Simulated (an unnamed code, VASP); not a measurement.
# One calculation of YTlO2, two programs

```xyz
4
Lattice="1.7562 1.0140 6.3381 -1.7562 1.0140 6.3381 0.0000 -2.0279 6.3381" Properties=species:S:1:pos:R:3 pbc="T T T"
Y     0.0000    0.0000    9.5071
Tl    0.0000    0.0000    0.0000
O     0.0000    0.0000   14.7490
O     0.0000    0.0000    4.2652
```

Change from the starting cell: strain -0.0250 x Voigt [0, 0, 1, 0, 0, 0], atoms carried along.

Alike in both runs: task single point; functional LDA; k mesh 9 × 9 × 9; occupations gaussian, width 0.05 eV; no spin polarisation.

```csv
,VASP,unnamed code
version,VASP 6.6.1,unnamed code
potentials or method,"VASP PAW LDA potentials, release 64 (Y_sv, Tl_d, O)","scalar-relativistic, plane waves, PAW"
plane-wave cutoff (eV),520,420
valence electrons in the cell,36,36
```

VASP gave:

```
gap on the k mesh at the Fermi level (eV)                     : 1.69
least direct gap on the mesh (eV)                             : 1.98
pressure (GPa)                                                : -6.2
traceless stress, the component that is largest in VASP (GPa) : 2.10
rms of the force components (eV/Å)                            : 0.085
```

Task: What did the unnamed code give for the same quantities?

Result: gap on the k mesh at the Fermi level (eV): 1.69; least direct gap on the mesh (eV): 2.00; pressure (GPa): -6.4; traceless stress, the component that is largest in VASP (GPa): 2.13; rms of the force components (eV/Å): 0.090.

LDA's correlation is that of Perdew and Zunger in VASP and of Perdew and Wang (1992) in the unnamed code. Atom by atom the forces differ by 0.005 eV/Å (rms over components).

Spin-orbit coupling is off throughout.
